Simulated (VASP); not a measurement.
# Rb (Pm-3m) in VASP: single point with LDA

Aim: the single point of Rb with LDA.

All numbers are computed with VASP 6.6.1; they aren't measurements. Logs are shortened: lines on timing, memory, paths and dates and some standing lists are left out, and cuts for length are marked.

**1. The cell of the first run**

Symmetry: Pm-3m, No. 221, cubic system. The conventional cell has a = 3.979 Å, b = 3.979 Å, c = 3.979 Å, α = 90.00°, β = 90.00°, γ = 90.00°. Rb (site symmetry m-3m) has 6 Rb at 3.98 Å within 5.2 Å.

This isn't the form of Rb at room conditions, which is bcc.

**2. Single point, LDA**

INCAR reads:

```
PREC = Accurate ; ENCUT = 500
EDIFF = 1E-6 ; ISMEAR = -1
SIGMA = 0.1 ; LREAL = False
LASPH = True ; NELM = 120
ALGO = Normal ; ISIF = 2
LWAVE = False ; LCHARG = False
GGA = CA ; NBANDS = 10
GGA_COMPAT = False
```

KPOINTS reads:

```
regular mesh
0
Gamma
  6 6 6
```

POSCAR reads:

```
Rb
1.0
    3.9785860000      0.0000000000      0.0000000000
    0.0000000000      3.9785860000      0.0000000000
    0.0000000000      0.0000000000      3.9785860000
Rb
1
Direct
    0.0000000000      0.0000000000      0.0000000000
```

Potentials or basis: VASP PAW LDA potentials, release 64 (Rb_sv).

Launch:

```sh
> cat potpaw_LDA.64/Rb_sv/POTCAR > POTCAR
> mpirun -np 1 vasp_std > vasp.out
```

OUTCAR:

```text
PREC = Accurate
   ENCUT = 500
   EDIFF = 1E-6
   ISMEAR = -1
   LREAL = False
   LASPH = True
   NELM = 120
   ISIF = 2
   GGA = CA

 ion  position               nearest neighbor table
   1  0.000  0.000  0.000-

  LATTYP: Found a simple cubic cell.
 ALAT       =     3.9785860000

  Lattice vectors:

 A1 = (   3.9785860000,   0.0000000000,   0.0000000000)
 A2 = (   0.0000000000,   3.9785860000,   0.0000000000)
 A3 = (   0.0000000000,   0.0000000000,   3.9785860000)

Analysis of symmetry for initial positions (statically):
=====================================================================
 Subroutine PRICEL returns:
 Original cell was already a primitive cell.

 Routine SETGRP: Setting up the symmetry group for a
 simple cubic supercell.

 Subroutine GETGRP returns: Found 48 space group operations
 (whereof 48 operations were pure point group operations)
 out of a pool of 48 trial point group operations.

The static configuration has the point symmetry O_h .

Analysis of symmetry for dynamics (positions and initial velocities):
=====================================================================
 Subroutine PRICEL returns:
 Original cell was already a primitive cell.

 Routine SETGRP: Setting up the symmetry group for a
 simple cubic supercell.

 Subroutine GETGRP returns: Found 48 space group operations
 (whereof 48 operations were pure point group operations)
 out of a pool of 48 trial point group operations.

The dynamic configuration has the point symmetry O_h .

 Subroutine INISYM returns: Found 48 space group operations
 (whereof 48 operations are pure point group operations),
 and found     1 'primitive' translations

----------------------------------------------------------------------------------------

                                     Primitive cell

  volume of cell :      62.9776

  direct lattice vectors                    reciprocal lattice vectors
     3.978586000  0.000000000  0.000000000     0.251345579  0.000000000  0.000000000
     0.000000000  3.978586000  0.000000000     0.000000000  0.251345579  0.000000000
     0.000000000  0.000000000  3.978586000     0.000000000  0.000000000  0.251345579

  length of vectors
     3.978586000  3.978586000  3.978586000     0.251345579  0.251345579  0.251345579

  position of ions in fractional coordinates (direct lattice)
     0.000000000  0.000000000  0.000000000

  ion indices of the primitive-cell ions
   primitive index   ion index
                 1           1

----------------------------------------------------------------------------------------

 KPOINTS: regular mesh

Automatic generation of k-mesh.
 Grid dimensions read from file:
 generate k-points for:    6    6    6

 Generating k-lattice:

  Cartesian coordinates                     Fractional coordinates (reciprocal lattice)
     0.041890930  0.000000000  0.000000000     0.166666667  0.000000000  0.000000000
     0.000000000  0.041890930  0.000000000     0.000000000  0.166666667  0.000000000
     0.000000000  0.000000000  0.041890930     0.000000000  0.000000000  0.166666667

  Length of vectors
     0.041890930  0.041890930  0.041890930

  Shift w.r.t. Gamma in fractional coordinates (k-lattice)
     0.000000000  0.000000000  0.000000000

 Subroutine IBZKPT returns following result:
 ===========================================

 Found     20 irreducible k-points:

 Following reciprocal coordinates:
            Coordinates               Weight
  0.000000  0.000000  0.000000      1.000000
  0.166667  0.000000  0.000000      6.000000
  0.333333  0.000000  0.000000      6.000000
  0.500000  0.000000  0.000000      3.000000
  0.166667  0.166667  0.000000     12.000000
  0.333333  0.166667  0.000000     24.000000
[... 12 lines left out ...]
  0.500000  0.500000  0.333333      6.000000
  0.500000  0.500000  0.500000      1.000000
   k-points           NKPTS =     20   k-points in BZ     NKDIM =     20   number of bands    NBANDS=     10
   number of dos      NEDOS =    301   number of ions     NIONS =      1
   total plane-waves  NPLWV =  27000
   dimension x,y,z NGX =    30 NGY =   30 NGZ =   30
   dimension x,y,z NGXF=    60 NGYF=   60 NGZF=   60
   ions per type =               1
   NGX,Y,Z   is equivalent  to a cutoff of  12.54, 12.54, 12.54 a.u.
   NGXF,Y,Z  is equivalent  to a cutoff of  25.07, 25.07, 25.07 a.u.
 SYSTEM =  unknown system
   PREC   = accura    normal or accurate (medium, high low for compatibility)
   ISTART =      0    job   : 0-new  1-cont  2-samecut
   ICHARG =      2    charge: 1-file 2-atom 10-const
   ISPIN  =      1    spin polarized calculation?
   LNONCOLLINEAR =      F non collinear calculations
   LSORBIT =      F    spin-orbit coupling
   LASPH  =      T    aspherical Exc in radial PAW
   ENCUT  =  500.0 eV  36.75 Ry    6.06 a.u.   7.25  7.25  7.25*2*pi/ulx,y,z
   NELM   =    120;   NELMIN=  2; NELMDL= -5     # of ELM steps
   EDIFF  = 0.1E-05   stopping-criterion for ELM
   LREAL  =      F    real-space projection
   EDIFFG = 0.1E-04   stopping-criterion for IOM
   NSW    =      0    number of steps for IOM
   IBRION =     -1    ionic relax: 0-MD 1-quasi-New 2-CG
   NFREE  =      0    steps in history (QN), initial steepest desc. (CG)
   ISIF   =      2    stress and relaxation
   ISYM   =      2    0-nonsym 1-usesym 2-fastsym
   POTIM  = 0.5000    time-step for ionic-motion
   TEBEG  =    0.0;   TEEND  =   0.0 temperature during run
   PSTRESS=    0.0 pullay stress
   NELECT =       9.0000    total number of electrons
   NUPDOWN=      -1.0000    fix difference up-down
   EMIN   =  10.00;   EMAX   =-10.00  energy-range for DOS
   EFERMI =   0.00;   METHOD = LEGACY
   ISMEAR =    -1;   SIGMA  =   0.10  broadening in eV -4-tet -1-fermi 0-gaus
   EFERMI_NEDOS =   21; number of points for ismear=-14 and -15
   IALGO  =     38    algorithm
   IMIX   =      4    mixing-type and parameters
     AMIX     =   0.40;   BMIX     =  1.00
     AMIX_MAG =   1.60;   BMIX_MAG =  1.00
  volume/ion in A,a.u.               =      62.98       424.99
  Fermi-wavevector in a.u.,A,eV,Ry     =   0.855908  1.617431  9.967328  0.732578
  Thomas-Fermi vector in A             =   1.972729
   LORBIT       =      0    0 simple, 1 ext, 2 COOP (PROOUT), +10 PAW based schemes
   GGA     = CA    functional components
   LHFCALC =     F    Hartree Fock is set to
   AEXX    =    0.0000 exact exchange contribution
   IVDW    =     0    specifies the selected vdW correction
   LEPSILON=     F    determine dielectric tensor
   LRPA    =     F    only Hartree local field effects (RPA)
 non-spin polarized calculation
  energy-cutoff  :      500.00
  volume of cell :       62.98
 maximum number of plane-waves:      1628
 NGX is ok and might be reduce to    30
   NGX = 15   NGY = 15   NGZ = 15

 number of electron       9.0000000 magnetization

 Free energy of the ion-electron system (eV)
  ---------------------------------------------------
  ext. energy  EPLUGINS =         0.00000000
  ---------------------------------------------------
  free energy    TOTEN  =        -0.90244933 eV

  energy without entropy =       -0.87174372  energy(sigma->0) =       -0.88709652

 E-fermi :   0.8483     XC(G=0):  -6.6957

 val. band max:        0.6473438627   @ k =   0.3333   0.3333   0.0000
 cond. band min:       0.8740798089   @ k =   0.3333   0.3333   0.1667
 fundamental gap:      0.2267359461
 Fermi energy:         0.8482967195

 k-point     1 :       0.0000    0.0000    0.0000
  band No.  band energies     occupation
      1     -28.1363      2.00000
      2     -12.0936      2.00000
      3     -12.0936      2.00000
      4     -12.0936      2.00000
      5      -1.7044      2.00000
      6       2.8903      0.00000
      7       2.8903      0.00000
      8       7.8403      0.00000
      9       7.8403      0.00000
     10       7.8409      0.00000

 k-point     2 :       0.1667    0.0000    0.0000
  band No.  band energies     occupation
      1     -28.1288      2.00000
      2     -12.2180      2.00000
      3     -12.0828      2.00000
      4     -12.0828      2.00000
      5      -1.3395      2.00000
      6       2.9579      0.00000
      7       3.0427      0.00000
      8       6.6771      0.00000
      9       6.6771      0.00000
     10       7.3945      0.00000

 k-point     3 :       0.3333    0.0000    0.0000
  band No.  band energies     occupation
      1     -28.1137      2.00000
      2     -12.4534      2.00000
      3     -12.0612      2.00000
      4     -12.0612      2.00000
      5      -0.3953      1.99999
      6       2.3897      0.00000
      7       3.4042      0.00000
      8       5.6946      0.00000
      9       5.6946      0.00000
     10       7.5774      0.00000

 k-point     4 :       0.5000    0.0000    0.0000
  band No.  band energies     occupation
      1     -28.1062      2.00000
      2     -12.5652      2.00000
      3     -12.0503      2.00000
      4     -12.0503      2.00000
      5       0.5872      1.86318
      6       1.3776      0.01000
      7       3.6278      0.00000
      8       5.3440      0.00000
      9       5.3440      0.00000
     10       8.1339      0.00000

 k-point     5 :       0.1667    0.1667    0.0000
  band No.  band energies     occupation
      1     -28.1214      2.00000
      2     -12.2130      2.00000
      3     -12.1971      2.00000
      4     -12.0723      2.00000
      5      -0.9860      2.00000
      6       3.0892      0.00000
      7       3.1728      0.00000
      8       5.5008      0.00000
      9       6.5446      0.00000
     10       7.2308      0.00000

 k-point     6 :       0.3333    0.1667    0.0000
  band No.  band energies     occupation
      1     -28.1064      2.00000
      2     -12.4370      2.00000
      3     -12.1788      2.00000
      4     -12.0510      2.00000
      5      -0.0750      1.99980
      6       2.4900      0.00000
      7       3.5563      0.00000
      8       4.9562      0.00000
      9       5.8126      0.00000
     10       7.2132      0.00000
[... 131 lines left out ...]
 k-point    17 :       0.3333    0.3333    0.3333
  band No.  band energies     occupation
      1     -28.0702      2.00000
      2     -12.3694      2.00000
      3     -12.3507      2.00000
      4     -12.3507      2.00000
      5       1.3658      0.01125
      6       3.0271      0.00000
      7       3.0271      0.00000
      8       4.7447      0.00000
      9       5.6106      0.00000
     10       5.6106      0.00000

 k-point    18 :       0.5000    0.3333    0.3333
  band No.  band energies     occupation
      1     -28.0630      2.00000
      2     -12.4594      2.00000
      3     -12.3472      2.00000
      4     -12.3354      2.00000
      5       1.7132      0.00035
      6       2.6882      0.00000
      7       2.7960      0.00000
      8       5.1696      0.00000
      9       5.5789      0.00000
     10       6.4109      0.00000

 k-point    19 :       0.5000    0.5000    0.3333
  band No.  band energies     occupation
      1     -28.0559      2.00000
      2     -12.4423      2.00000
      3     -12.4423      2.00000
      4     -12.3262      2.00000
      5       1.8694      0.00007
      6       2.6291      0.00000
      7       2.6291      0.00000
      8       5.2623      0.00000
      9       5.9749      0.00000
     10       6.7588      0.00000

 k-point    20 :       0.5000    0.5000    0.5000
  band No.  band energies     occupation
      1     -28.0488      2.00000
      2     -12.4258      2.00000
      3     -12.4258      2.00000
      4     -12.4258      2.00000
      5       2.3300      0.00000
      6       2.3300      0.00000
      7       2.3300      0.00000
      8       5.0257      0.00000
      9       6.9215      0.00000
     10       6.9215      0.00000

------------------------ aborting loop because EDIFF is reached ----------------------------------------

  FORCE on cell =-STRESS in cart. coord.  units (eV):
  Direction    XX          YY          ZZ          XY          YZ          ZX
  --------------------------------------------------------------------------------------
  -------------------------------------------------------------------------------------
  Total        0.5218040      0.5218040      0.5218040      0.0000000      0.0000000     -0.0000000
  in kB       13.2749154     13.2749154     13.2749154      0.0000000      0.0000000     -0.0000000
  external PRESSURE =      13.2749154 kB  Pullay stress =       0.0000000 kB

 VOLUME and BASIS-vectors are now :
 -----------------------------------------------------------------------------
  energy-cutoff  :      500.00
  volume of cell :       62.98
      direct lattice vectors                 reciprocal lattice vectors
     3.978586000  0.000000000  0.000000000     0.251345579  0.000000000  0.000000000
     0.000000000  3.978586000  0.000000000     0.000000000  0.251345579  0.000000000
     0.000000000  0.000000000  3.978586000     0.000000000  0.000000000  0.251345579

 POSITION                                       TOTAL-FORCE (eV/Angst)
 -----------------------------------------------------------------------------------
      0.00000      0.00000      0.00000         0.000000      0.000000      0.000000
 -----------------------------------------------------------------------------------
    total drift:                                0.000000      0.000000     -0.000000

  FREE ENERGIE OF THE ION-ELECTRON SYSTEM (eV)
  ---------------------------------------------------
  free  energy   TOTEN  =        -0.9024493285 eV

  energy  without entropy=       -0.8717437200  energy(sigma->0) =       -0.88709652
```

Wall time 14 s (1 thread of Intel Xeon 8259CL, shared host); peak memory 0.14 GiB.

Results:

```
Free energy            : -0.9024 eV
Pressure               : 1.3 GPa
Band gap on the k mesh : zero (an odd number of electrons rules out a gap without spin polarisation)
```

Levels at points of the mesh, in eV from the Fermi level:
| k point | band 1 | band 2 | band 3 | band 4 | band 5 | band 6 | band 7 | band 8 | band 9 |
| --- | --- | --- | --- | --- | --- | --- | --- | --- | --- |
| (0.00, 0.00, 0.00) | -28.98 | -12.94 | -12.94 | -12.94 | -2.55 | 2.04 | 2.04 | 6.99 | 6.99 |
| (0.50, 0.00, 0.00) | -28.95 | -13.41 | -12.90 | -12.90 | -0.26 | 0.53 | 2.78 | 4.50 | 4.50 |
| (0.50, 0.50, 0.00) | -28.93 | -13.34 | -13.34 | -12.86 | 0.22 | 1.96 | 3.06 | 3.06 | 5.14 |
| (0.50, 0.50, 0.50) | -28.90 | -13.27 | -13.27 | -13.27 | 1.48 | 1.48 | 1.48 | 4.18 | 6.07 |
